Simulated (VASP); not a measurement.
# BiAs (wurtzite type) (P6_3mc) in VASP: notebook

BiAs (wurtzite type) is run at these levels: PBE; tasks: single point.

Program: VASP 6.6.1. These are calculated values, not measurements. Logs are shortened: lines on timing, memory, paths and dates and some standing lists are left out, and cuts for length are marked.

## 1. The cell of the first run

It takes space group P6_3mc (No. 186, hexagonal). Conventional cell: a = 5.034 Å, b = 5.034 Å, c = 6.496 Å, α = 90.00°, β = 90.00°, γ = 120.00°. As (site symmetry 3m) has 5 Bi at 2.80 to 3.70 Å within 3.7 Å. Bi (site symmetry 3m) has 5 As at 2.80 to 3.70 Å within 3.7 Å.

## 2. Single point, PBE

Input file INCAR:

```
SYSTEM = BiAs
PREC = Accurate
ENCUT = 520
EDIFF = 1E-6
ISMEAR = -1
SIGMA = 0.08
LREAL = .FALSE.
LASPH = .TRUE.
NELM = 60
ALGO = Normal
ISIF = 2
LWAVE = .FALSE.
LCHARG = .FALSE.
GGA = PE
NBANDS = 28
```

Input file KPOINTS:

```
Automatic mesh
0
G
  10 10 6
  0 0 0
```

Input file POSCAR:

```
BiAs
1.0
    5.0342678755      0.0000000000      0.0000000000
   -2.5171339378      4.3598038696      0.0000000000
    0.0000000000      0.0000000000      6.4956657388
As Bi
2 2
Direct
    0.3333333333      0.6666666667     -0.0274116503
    0.6666666667      0.3333333333      0.4725883497
    0.3333333333      0.6666666667      0.4034116503
    0.6666666667      0.3333333333      0.9034116503
```

Potentials or basis: VASP PAW PBE potentials, release 64 (As, Bi_d).

The run is started by

```
> cat potpaw_PBE.64/As/POTCAR potpaw_PBE.64/Bi_d/POTCAR > POTCAR
> mpirun -np 1 vasp_std > vasp.out
```

OUTCAR:

```text
SYSTEM = BiAs
   PREC = Accurate
   ENCUT = 520
   EDIFF = 1E-6
   ISMEAR = -1
   LREAL = .FALSE.
   LASPH = .TRUE.
   NELM = 60
   ISIF = 2
   GGA = PE

 ion  position               nearest neighbor table
   1  0.333  0.667  0.973-   3 2.80   4 2.94   4 2.94   4 2.94
   2  0.667  0.333  0.473-   4 2.80   3 2.94   3 2.94   3 2.94
   3  0.333  0.667  0.403-   1 2.80   2 2.94   2 2.94   2 2.94
   4  0.667  0.333  0.903-   2 2.80   1 2.94   1 2.94   1 2.94

  LATTYP: Found a hexagonal cell.
 ALAT       =     5.0342678755
 C/A-ratio  =     1.2902900480

  Lattice vectors:

 A1 = (   5.0342678755,   0.0000000000,   0.0000000000)
 A2 = (  -2.5171339378,   4.3598038696,   0.0000000000)
 A3 = (   0.0000000000,   0.0000000000,   6.4956657388)

Analysis of symmetry for initial positions (statically):
=====================================================================
 Subroutine PRICEL returns:
 Original cell was already a primitive cell.

 Routine SETGRP: Setting up the symmetry group for a
 hexagonal supercell.

 Subroutine GETGRP returns: Found 12 space group operations
 (whereof  6 operations were pure point group operations)
 out of a pool of 24 trial point group operations.

The static configuration has the point symmetry C_3v.
 The point group associated with its full space group is C_6v.

Analysis of symmetry for dynamics (positions and initial velocities):
=====================================================================
 Subroutine PRICEL returns:
 Original cell was already a primitive cell.

 Routine SETGRP: Setting up the symmetry group for a
 hexagonal supercell.

 Subroutine GETGRP returns: Found 12 space group operations
 (whereof  6 operations were pure point group operations)
 out of a pool of 24 trial point group operations.

The dynamic configuration has the point symmetry C_3v.
 The point group associated with its full space group is C_6v.

 Subroutine INISYM returns: Found 12 space group operations
 (whereof  6 operations are pure point group operations),
 and found     1 'primitive' translations

----------------------------------------------------------------------------------------

                                     Primitive cell

  volume of cell :     142.5696

  direct lattice vectors                    reciprocal lattice vectors
     5.034267876  0.000000000  0.000000000     0.198638615  0.114684058  0.000000000
    -2.517133938  4.359803870  0.000000000     0.000000000  0.229368116  0.000000000
     0.000000000  0.000000000  6.495665739     0.000000000  0.000000000  0.153948808

  length of vectors
     5.034267876  5.034267875  6.495665739     0.229368116  0.229368116  0.153948808

  position of ions in fractional coordinates (direct lattice)
     0.333333333  0.666666667  0.972588350
     0.666666667  0.333333333  0.472588350
     0.333333333  0.666666667  0.403411650
     0.666666667  0.333333333  0.903411650

  ion indices of the primitive-cell ions
   primitive index   ion index
                 1           1
                 2           2
                 3           3
                 4           4

----------------------------------------------------------------------------------------

 KPOINTS: Automatic mesh

Automatic generation of k-mesh.
 Grid dimensions read from file:
 generate k-points for:   10   10    6

 Generating k-lattice:

  Cartesian coordinates                     Fractional coordinates (reciprocal lattice)
     0.019863862  0.011468406  0.000000000     0.100000000 -0.000000000  0.000000000
     0.000000000  0.022936812  0.000000000     0.000000000  0.100000000  0.000000000
     0.000000000  0.000000000  0.025658135     0.000000000  0.000000000  0.166666667

  Length of vectors
     0.022936812  0.022936812  0.025658135

  Shift w.r.t. Gamma in fractional coordinates (k-lattice)
     0.000000000  0.000000000  0.000000000

 Subroutine IBZKPT returns following result:
 ===========================================

 Found     56 irreducible k-points:

 Following reciprocal coordinates:
            Coordinates               Weight
  0.000000  0.000000  0.000000      1.000000
  0.100000 -0.000000  0.000000      6.000000
  0.200000 -0.000000  0.000000      6.000000
  0.300000 -0.000000  0.000000      6.000000
  0.400000 -0.000000  0.000000      6.000000
  0.500000 -0.000000  0.000000      3.000000
[... 16 lines left out ...]
  0.300000  0.100000  0.166667     24.000000
  0.400000  0.100000  0.166667     24.000000
 [... further k-points ...]
   k-points           NKPTS =     56   k-points in BZ     NKDIM =     56   number of bands    NBANDS=     28
   number of dos      NEDOS =    301   number of ions     NIONS =      4
   total plane-waves  NPLWV =  76800
   dimension x,y,z NGX =    40 NGY =   40 NGZ =   48
   dimension x,y,z NGXF=    80 NGYF=   80 NGZF=   96
   ions per type =               2   2
   NGX,Y,Z   is equivalent  to a cutoff of  13.21, 13.21, 12.28 a.u.
   NGXF,Y,Z  is equivalent  to a cutoff of  26.42, 26.42, 24.57 a.u.
 SYSTEM =  BiAs
   PREC   = accura    normal or accurate (medium, high low for compatibility)
   ISTART =      0    job   : 0-new  1-cont  2-samecut
   ICHARG =      2    charge: 1-file 2-atom 10-const
   ISPIN  =      1    spin polarized calculation?
   LNONCOLLINEAR =      F non collinear calculations
   LSORBIT =      F    spin-orbit coupling
   LASPH  =      T    aspherical Exc in radial PAW
   ENCUT  =  520.0 eV  38.22 Ry    6.18 a.u.   9.36  9.36 12.08*2*pi/ulx,y,z
   NELM   =     60;   NELMIN=  2; NELMDL= -5     # of ELM steps
   EDIFF  = 0.1E-05   stopping-criterion for ELM
   LREAL  =      F    real-space projection
   EDIFFG = 0.1E-04   stopping-criterion for IOM
   NSW    =      0    number of steps for IOM
   IBRION =     -1    ionic relax: 0-MD 1-quasi-New 2-CG
   NFREE  =      0    steps in history (QN), initial steepest desc. (CG)
   ISIF   =      2    stress and relaxation
   ISYM   =      2    0-nonsym 1-usesym 2-fastsym
   POTIM  = 0.5000    time-step for ionic-motion
   TEBEG  =    0.0;   TEEND  =   0.0 temperature during run
   PSTRESS=    0.0 pullay stress
   NELECT =      40.0000    total number of electrons
   NUPDOWN=      -1.0000    fix difference up-down
   EMIN   =  10.00;   EMAX   =-10.00  energy-range for DOS
   EFERMI =   0.00;   METHOD = LEGACY
   ISMEAR =    -1;   SIGMA  =   0.08  broadening in eV -4-tet -1-fermi 0-gaus
   EFERMI_NEDOS =   21; number of points for ismear=-14 and -15
   IALGO  =     38    algorithm
   IMIX   =      4    mixing-type and parameters
     AMIX     =   0.40;   BMIX     =  1.00
     AMIX_MAG =   1.60;   BMIX_MAG =  1.00
  volume/ion in A,a.u.               =      35.64       240.53
  Fermi-wavevector in a.u.,A,eV,Ry     =   1.071731  2.025278 15.627755  1.148608
  Thomas-Fermi vector in A             =   2.207480
   LORBIT       =      0    0 simple, 1 ext, 2 COOP (PROOUT), +10 PAW based schemes
   GGA     = PE    functional components
   LHFCALC =     F    Hartree Fock is set to
   AEXX    =    0.0000 exact exchange contribution
   IVDW    =     0    specifies the selected vdW correction
   LEPSILON=     F    determine dielectric tensor
   LRPA    =     F    only Hartree local field effects (RPA)
 non-spin polarized calculation
  energy-cutoff  :      520.00
  volume of cell :      142.57
 maximum number of plane-waves:      3861
 NGX is ok and might be reduce to    40

 number of electron      40.0000001 magnetization

 Free energy of the ion-electron system (eV)
  ---------------------------------------------------
  ext. energy  EPLUGINS =         0.00000000
  ---------------------------------------------------
  free energy    TOTEN  =       -16.83273366 eV

  energy without entropy =      -16.82004223  energy(sigma->0) =      -16.82638795

 E-fermi :   4.2342     XC(G=0):  -8.4457

 val. band max:        4.1715429228   @ k =   0.3000   0.3000   0.0000
 cond. band min:       4.3519106431   @ k =   0.1000  -0.0000   0.0000
 fundamental gap:      0.1803677203
 Fermi energy:         4.2341914270

 k-point     1 :       0.0000    0.0000    0.0000
  band No.  band energies     occupation
      1     -19.0977      2.00000
      2     -19.0836      2.00000
      3     -19.0836      2.00000
      4     -19.0829      2.00000
      5     -19.0823      2.00000
      6     -19.0823      2.00000
[... 20 lines left out ...]
     27       9.4097      0.00000
     28       9.4098      0.00000

 k-point     2 :       0.1000   -0.0000    0.0000
  band No.  band energies     occupation
      1     -19.0977      2.00000
      2     -19.0851      2.00000
      3     -19.0833      2.00000
      4     -19.0819      2.00000
      5     -19.0819      2.00000
      6     -19.0815      2.00000
[... 20 lines left out ...]
     27       9.2882      0.00000
     28       9.3704      0.00000

 k-point     3 :       0.2000   -0.0000    0.0000
  band No.  band energies     occupation
      1     -19.0977      2.00000
      2     -19.0869      2.00000
      3     -19.0826      2.00000
      4     -19.0811      2.00000
      5     -19.0807      2.00000
      6     -19.0800      2.00000
[... 20 lines left out ...]
     27       9.0958      0.00000
     28       9.2842      0.00000

 k-point     4 :       0.3000   -0.0000    0.0000
  band No.  band energies     occupation
      1     -19.0977      2.00000
      2     -19.0885      2.00000
      3     -19.0817      2.00000
      4     -19.0803      2.00000
      5     -19.0794      2.00000
      6     -19.0788      2.00000
[... 578 lines left out ...]
     27       8.9403      0.00000
     28       9.3303      0.00000

 k-point    23 :       0.3000    0.1000    0.1667
  band No.  band energies     occupation
      1     -19.0965      2.00000
      2     -19.0894      2.00000
      3     -19.0812      2.00000
      4     -19.0804      2.00000
      5     -19.0794      2.00000
      6     -19.0789      2.00000
[... 20 lines left out ...]
     27       8.8066      0.00000
     28       9.5161      0.00000

 k-point    24 :       0.4000    0.1000    0.1667
  band No.  band energies     occupation
      1     -19.0963      2.00000
      2     -19.0901      2.00000
      3     -19.0805      2.00000
      4     -19.0801      2.00000
      5     -19.0790      2.00000
      6     -19.0781      2.00000
[... 20 lines left out ...]
     27       8.9465      0.00000
     28       9.5147      0.00000

 [... further k-points ...]

------------------------ aborting loop because EDIFF is reached ----------------------------------------

  FORCE on cell =-STRESS in cart. coord.  units (eV):
  Direction    XX          YY          ZZ          XY          YZ          ZX
  --------------------------------------------------------------------------------------
  -------------------------------------------------------------------------------------
  Total        0.0036390      0.0036390      0.0293912     -0.0000000      0.0000000      0.0000000
  in kB        0.0408941      0.0408941      0.3302947     -0.0000000      0.0000000      0.0000000
  external PRESSURE =       0.1373609 kB  Pullay stress =       0.0000000 kB

 VOLUME and BASIS-vectors are now :
 -----------------------------------------------------------------------------
  energy-cutoff  :      520.00
  volume of cell :      142.57
      direct lattice vectors                 reciprocal lattice vectors
     5.034267876  0.000000000  0.000000000     0.198638615  0.114684058  0.000000000
    -2.517133938  4.359803870  0.000000000     0.000000000  0.229368116  0.000000000
     0.000000000  0.000000000  6.495665739     0.000000000  0.000000000  0.153948808

 POSITION                                       TOTAL-FORCE (eV/Angst)
 -----------------------------------------------------------------------------------
     -0.00000      2.90654      6.31761        -0.000000     -0.000000     -0.008154
      2.51713      1.45327      3.06978        -0.000000      0.000000     -0.008154
     -0.00000      2.90654      2.62043        -0.000000      0.000000      0.008154
      2.51713      1.45327      5.86826         0.000000     -0.000000      0.008154
 -----------------------------------------------------------------------------------
    total drift:                               -0.000000      0.000000      0.000085

  FREE ENERGIE OF THE ION-ELECTRON SYSTEM (eV)
  ---------------------------------------------------
  free  energy   TOTEN  =       -16.8327336572 eV

  energy  without entropy=      -16.8200422329  energy(sigma->0) =      -16.82638795
```

Run time: 3 min. Hardware: 1 thread of Intel Xeon Platinum 8275CL at 3.00GHz (Skylake/Cascade Lake), shared host; peak memory 0.37 GiB.

Results:

```yaml
Free_energy: -16.8327 eV
Pressure: 0.0 GPa
Largest_force: 0.008 eV/Å
Band_gap_on_the_k_mesh: 0.18 eV (least direct gap 0.91 eV)
```

Forces on the atoms (eV/Å):
```
As   0.000  0.000 -0.008
As   0.000  0.000 -0.008
Bi   0.000  0.000  0.008
Bi   0.000  0.000  0.008
```

Levels at points of the mesh, in eV from the valence-band top:
```tsv
k point	band 16	band 17	band 18	band 19	band 20	band 21	band 22	band 23	band 24	band 25
(0.00, 0.00, 0.00)	-3.42	-3.42	-1.85	-1.85	-1.78	0.18	0.18	2.16	2.16	2.56
(0.50, 0.00, 0.00)	-4.18	-3.31	-2.55	-2.30	-0.93	1.72	2.14	3.04	3.32	4.43
(0.00, 0.00, 0.50)	-2.77	-2.77	-2.77	-2.28	-2.28	1.04	1.04	1.04	1.04	1.76
(0.50, 0.00, 0.50)	-3.51	-2.55	-2.55	-1.48	-1.48	0.45	0.45	2.75	2.75	3.40
```

Caveat: spin-orbit coupling is left out, which moves the levels of the heavy elements. A k mesh can miss the band edges.

## 3. Single point, PBE

Input file INCAR:

```
ALGO = Normal ; EDIFF = 1E-6
ENCUT = 520 ; GGA = PE
ISIF = 2 ; ISMEAR = -1
LASPH = T ; LCHARG = F
LREAL = F ; LWAVE = F
NBANDS = 28 ; NELM = 60
PREC = Accurate ; SIGMA = 0.08
```

Input file KPOINTS:

```
k-points
0
Gamma
  10 10 6
```

POSCAR is that of step 2.

Potentials or basis: VASP PAW PBE potentials, release 64 (As, Bi_d).

The run is started by

```
> cat potpaw_PBE.64/As/POTCAR potpaw_PBE.64/Bi_d/POTCAR > POTCAR
> mpirun -np 1 vasp_std > vasp.out
```

Run time: 3 min. Hardware: 1 thread of Intel Xeon Platinum 8275CL at 3.00GHz (Skylake/Cascade Lake), shared host; peak memory 0.37 GiB.

The run converged. Its results:

* Free energy: -16.8327 eV
* Pressure: 0.0 GPa
* Largest force: 0.008 eV/Å
* Band gap on the k mesh: 0.18 eV (least direct gap 0.91 eV)

Forces in eV/Å, atoms in the order of the input:
```
As   0.000  0.000 -0.008
As   0.000  0.000 -0.008
Bi   0.000  0.000  0.008
Bi   0.000  0.000  0.008
```

Levels at points of the mesh, in eV from the valence-band top:
```tsv
k point	band 16	band 17	band 18	band 19	band 20	band 21	band 22	band 23	band 24	band 25
(0.00, 0.00, 0.00)	-3.42	-3.42	-1.85	-1.85	-1.78	0.18	0.18	2.16	2.16	2.56
(0.50, 0.00, 0.00)	-4.18	-3.31	-2.55	-2.30	-0.93	1.72	2.14	3.04	3.32	4.43
(0.00, 0.00, 0.50)	-2.77	-2.77	-2.77	-2.28	-2.28	1.04	1.04	1.04	1.04	1.76
(0.50, 0.00, 0.50)	-3.51	-2.55	-2.55	-1.48	-1.48	0.45	0.45	2.75	2.75	3.40
```

Caveat: spin-orbit coupling is left out, which moves the levels of the heavy elements. A k mesh can miss the band edges.
